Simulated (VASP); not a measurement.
# Os (P6_3/mmc) in VASP: a series of runs

Os is run at these levels: r2SCAN; tasks: single point.

All numbers are computed with VASP 6.6.1; they aren't measurements. Logs are shortened: lines on timing, memory, paths and dates and some standing lists are left out, and cuts for length are marked.

## (1) The cell of the first run

Symmetry: P6_3/mmc, No. 194, hexagonal system. The conventional cell has a = 2.739 Å, b = 2.739 Å, c = 4.314 Å, α = 90.00°, β = 90.00°, γ = 120.00°. Within 3.5 Å of Os (site symmetry -6m2) lie 12 Os at 2.67 to 2.74 Å.

## (2) Single point, r2SCAN

The input, POSCAR:

```
Os
1.0
    2.7393806551      0.0000000000      0.0000000000
   -1.3696903275      2.3723732379      0.0000000000
    0.0000000000      0.0000000000      4.3138178725
Os
2
Direct
    0.3333333333      0.6666666667      0.2500000000
    0.6666666667      0.3333333333      0.7500000000
```

The input, INCAR.step1:

```
SYSTEM = Os
PREC     = Accurate       ! precision mode
ENCUT    = 620            ! plane-wave cutoff, eV
ISMEAR   = -1             ! smearing method
SIGMA    = 0.1            ! smearing width, eV
LREAL    = .False.        ! projectors in reciprocal space
LASPH    = .True.         ! aspherical terms in the spheres
NELM     = 120            ! most SCF steps
NBANDS   = 23             ! bands
GGA      = PE             ! functional
ALGO     = Normal         ! electronic algorithm
EDIFF    = 1E-5           ! SCF threshold, eV
LWAVE    = .True.         ! write WAVECAR
LCHARG   = .False.        ! write CHGCAR
GGA_COMPAT= .False.
```

The input, INCAR.step2:

```
SYSTEM = Os
PREC     = Accurate       ! precision mode
ENCUT    = 620            ! plane-wave cutoff, eV
EDIFF    = 1E-6           ! SCF threshold, eV
ISMEAR   = -1             ! smearing method
SIGMA    = 0.1            ! smearing width, eV
LREAL    = .False.        ! projectors in reciprocal space
LASPH    = .True.         ! aspherical terms in the spheres
NELM     = 120            ! most SCF steps
ALGO     = Normal         ! electronic algorithm
ISIF     = 2              ! what is computed and relaxed
LWAVE    = .False.        ! write WAVECAR
LCHARG   = .False.        ! write CHGCAR
METAGGA  = R2SCAN         ! meta-GGA
LMIXTAU  = .True.       
NBANDS   = 23             ! bands
ISTART   = 1            
GGA_COMPAT= .False.
```

The input, KPOINTS:

```
Automatic mesh
0
Gamma
  14 14 8
  0 0 0
```

Potentials or basis: VASP PAW PBE potentials, release 64 (Os_sv_GW).

On the command line:

```sh
$ cat potpaw_PBE.64/Os_sv_GW/POTCAR > POTCAR
$ cp INCAR.step1 INCAR
$ mpirun -np 1 vasp_std > vasp.out
$ cp INCAR.step2 INCAR
$ mpirun -np 1 vasp_std > vasp.out
```

OUTCAR:

```text
SYSTEM = Os
   PREC = Accurate
   ENCUT = 620
   EDIFF = 1E-6
   ISMEAR = -1
   LREAL = .False.
   LASPH = .True.
   NELM = 120
   ISIF = 2
   METAGGA = R2SCAN
   ISTART = 1

 ion  position               nearest neighbor table
   1  0.333  0.667  0.250-   2 2.67   2 2.67   2 2.67   2 2.67   2 2.67   2 2.67
   2  0.667  0.333  0.750-   1 2.67   1 2.67   1 2.67   1 2.67   1 2.67   1 2.67

  LATTYP: Found a hexagonal cell.
 ALAT       =     2.7393806551
 C/A-ratio  =     1.5747420368

  Lattice vectors:

 A1 = (   2.7393806551,   0.0000000000,   0.0000000000)
 A2 = (  -1.3696903275,   2.3723732379,   0.0000000000)
 A3 = (   0.0000000000,   0.0000000000,   4.3138178725)

Analysis of symmetry for initial positions (statically):
=====================================================================
 Subroutine PRICEL returns:
 Original cell was already a primitive cell.

 Routine SETGRP: Setting up the symmetry group for a
 hexagonal supercell.

 Subroutine GETGRP returns: Found 24 space group operations
 (whereof 12 operations were pure point group operations)
 out of a pool of 24 trial point group operations.

The static configuration has the point symmetry D_3d.
 The point group associated with its full space group is D_6h.

Analysis of symmetry for dynamics (positions and initial velocities):
=====================================================================
 Subroutine PRICEL returns:
 Original cell was already a primitive cell.

 Routine SETGRP: Setting up the symmetry group for a
 hexagonal supercell.

 Subroutine GETGRP returns: Found 24 space group operations
 (whereof 12 operations were pure point group operations)
 out of a pool of 24 trial point group operations.

The dynamic configuration has the point symmetry D_3d.
 The point group associated with its full space group is D_6h.

 Subroutine INISYM returns: Found 24 space group operations
 (whereof 12 operations are pure point group operations),
 and found     1 'primitive' translations

----------------------------------------------------------------------------------------

                                     Primitive cell

[... 73 lines left out ...]
   number of dos      NEDOS =    301   number of ions     NIONS =      2
   total plane-waves  NPLWV =  20736
   dimension x,y,z NGX =    24 NGY =   24 NGZ =   36
   dimension x,y,z NGXF=    48 NGYF=   48 NGZF=   72
   ions per type =               2
   NGX,Y,Z   is equivalent  to a cutoff of  14.56, 14.56, 13.87 a.u.
   NGXF,Y,Z  is equivalent  to a cutoff of  29.13, 29.13, 27.75 a.u.
 SYSTEM =  Os
   PREC   = accura    normal or accurate (medium, high low for compatibility)
   ISTART =      1    job   : 0-new  1-cont  2-samecut
   ICHARG =      0    charge: 1-file 2-atom 10-const
   ISPIN  =      1    spin polarized calculation?
   LNONCOLLINEAR =      F non collinear calculations
   LSORBIT =      F    spin-orbit coupling
   LASPH  =      T    aspherical Exc in radial PAW
   ENCUT  =  620.0 eV  45.57 Ry    6.75 a.u.   5.56  5.56  8.76*2*pi/ulx,y,z
   NELM   =    120;   NELMIN=  2; NELMDL=  0     # of ELM steps
   EDIFF  = 0.1E-05   stopping-criterion for ELM
   LREAL  =      F    real-space projection
[... 7 lines left out ...]
   TEBEG  =    0.0;   TEEND  =   0.0 temperature during run
   PSTRESS=    0.0 pullay stress
   NELECT =      32.0000    total number of electrons
   NUPDOWN=      -1.0000    fix difference up-down
   EMIN   =  10.00;   EMAX   =-10.00  energy-range for DOS
   EFERMI =   0.00;   METHOD = LEGACY
   ISMEAR =    -1;   SIGMA  =   0.10  broadening in eV -4-tet -1-fermi 0-gaus
   EFERMI_NEDOS =   21; number of points for ismear=-14 and -15
   IALGO  =     38    algorithm
   IMIX   =      4    mixing-type and parameters
     AMIX     =   0.40;   BMIX     =  1.00
     AMIX_MAG =   1.60;   BMIX_MAG =  1.00
  volume/ion in A,a.u.               =      14.02        94.59
  Fermi-wavevector in a.u.,A,eV,Ry     =   1.710904  3.233141 39.826893  2.927194
  Thomas-Fermi vector in A             =   2.789117
   LORBIT       =      0    0 simple, 1 ext, 2 COOP (PROOUT), +10 PAW based schemes
   METAGGA = R2SCAN    functional components
   LHFCALC =     F    Hartree Fock is set to
   AEXX    =    0.0000 exact exchange contribution
   IVDW    =     0    specifies the selected vdW correction
   LEPSILON=     F    determine dielectric tensor
   LRPA    =     F    only Hartree local field effects (RPA)
 non-spin polarized calculation
  energy-cutoff  :      620.00
  volume of cell :       28.03
 maximum number of plane-waves:      1014
 NGX is ok and might be reduce to    24

 number of electron      32.0000000 magnetization

 Free energy of the ion-electron system (eV)
  ---------------------------------------------------
  ext. energy  EPLUGINS =         0.00000000
  ---------------------------------------------------
  free energy    TOTEN  =      -108.20298166 eV

  energy without entropy =     -108.16075000  energy(sigma->0) =     -108.18186583

 E-fermi :  13.5719     XC(G=0): -16.0071

 val. band max:       13.5594727021   @ k =   0.2857   0.0714   0.0000
 cond. band min:      13.5721565535   @ k =   0.1429   0.0714   0.3750
 fundamental gap:      0.0126838513
 Fermi energy:        13.5718752341

 k-point     1 :       0.0000    0.0000    0.0000
  band No.  band energies     occupation
      1     -75.2275      2.00000
      2     -75.0959      2.00000
      3     -34.5982      2.00000
      4     -33.6038      2.00000
      5     -33.6038      2.00000
      6     -33.4129      2.00000
[... 613 lines left out ...]
     22      27.1267      0.00000
     23      28.9197      0.00000

 [... further k-points ...]

------------------------ aborting loop because EDIFF is reached ----------------------------------------

  FORCE on cell =-STRESS in cart. coord.  units (eV):
  Direction    XX          YY          ZZ          XY          YZ          ZX
  --------------------------------------------------------------------------------------
  -------------------------------------------------------------------------------------
  Total       -0.1393837     -0.1393837     -0.0603633     -0.0000000      0.0000000     -0.0000000
  in kB       -7.9657235     -7.9657235     -3.4497379     -0.0000000      0.0000000     -0.0000000
  external PRESSURE =      -6.4603950 kB  Pullay stress =       0.0000000 kB

 VOLUME and BASIS-vectors are now :
 -----------------------------------------------------------------------------
  energy-cutoff  :      620.00
  volume of cell :       28.03
      direct lattice vectors                 reciprocal lattice vectors
     2.739380655  0.000000000  0.000000000     0.365046018  0.210759417  0.000000000
    -1.369690328  2.372373238  0.000000000     0.000000000  0.421518834  0.000000000
     0.000000000  0.000000000  4.313817872     0.000000000  0.000000000  0.231813217

 POSITION                                       TOTAL-FORCE (eV/Angst)
 -----------------------------------------------------------------------------------
     -0.00000      1.58158      1.07845        -0.000000      0.000000      0.000000
      1.36969      0.79079      3.23536         0.000000     -0.000000      0.000000
 -----------------------------------------------------------------------------------
    total drift:                                0.000000     -0.000000      0.000000

  FREE ENERGIE OF THE ION-ELECTRON SYSTEM (eV)
  ---------------------------------------------------
  free  energy   TOTEN  =      -108.2029816631 eV

  energy  without entropy=     -108.1607500049  energy(sigma->0) =     -108.18186583
```

OUTCAR.step1:

```text
SYSTEM = Os
   PREC = Accurate
   ENCUT = 620
   ISMEAR = -1
   LREAL = .False.
   LASPH = .True.
[... 848 lines left out ...]
     -0.00000      1.58158      1.07845         0.000000     -0.000000      0.000000
      1.36969      0.79079      3.23536        -0.000000      0.000000      0.000000
 -----------------------------------------------------------------------------------
    total drift:                                0.000000     -0.000000      0.000000

  FREE ENERGIE OF THE ION-ELECTRON SYSTEM (eV)
  ---------------------------------------------------
  free  energy   TOTEN  =       -24.7413901776 eV

  energy  without entropy=      -24.6977730670  energy(sigma->0) =      -24.71958162
```

Run time: 5.4 min. Hardware: 1 thread of AMD EPYC 7R13 (Zen 3), shared host; peak memory 0.2 GiB.

What came out:

| Item | Value |
| --- | --- |
| Free energy | -108.2030 eV |
| Pressure | -0.6 GPa |
| Band gap on the k mesh | zero (bands 16 and 17 overlap by 3.91 eV) |

Levels at points of the mesh, in eV from the Fermi level:
```
           k point  band 14  band 15  band 16  band 17  band 18  band 19
(0.00, 0.00, 0.00)    -2.31    -2.31    -1.69    -1.69    -0.02     1.72
(0.50, 0.00, 0.00)    -2.71    -1.94     2.07     2.66     2.81     4.55
(0.00, 0.00, 0.50)    -3.40    -3.40    -3.40     0.90     0.90     0.90
(0.50, 0.00, 0.50)    -1.31    -0.24    -0.24     2.43     2.43     3.39
```

Caveat: the PAW data sets were made with another functional, which shifts forces and pressure a little; spin-orbit coupling is left out, which moves the levels of the heavy elements.

[end of part 1 of 2]

The gap in the log of VASP goes by the Fermi energy; the results here count the filled bands.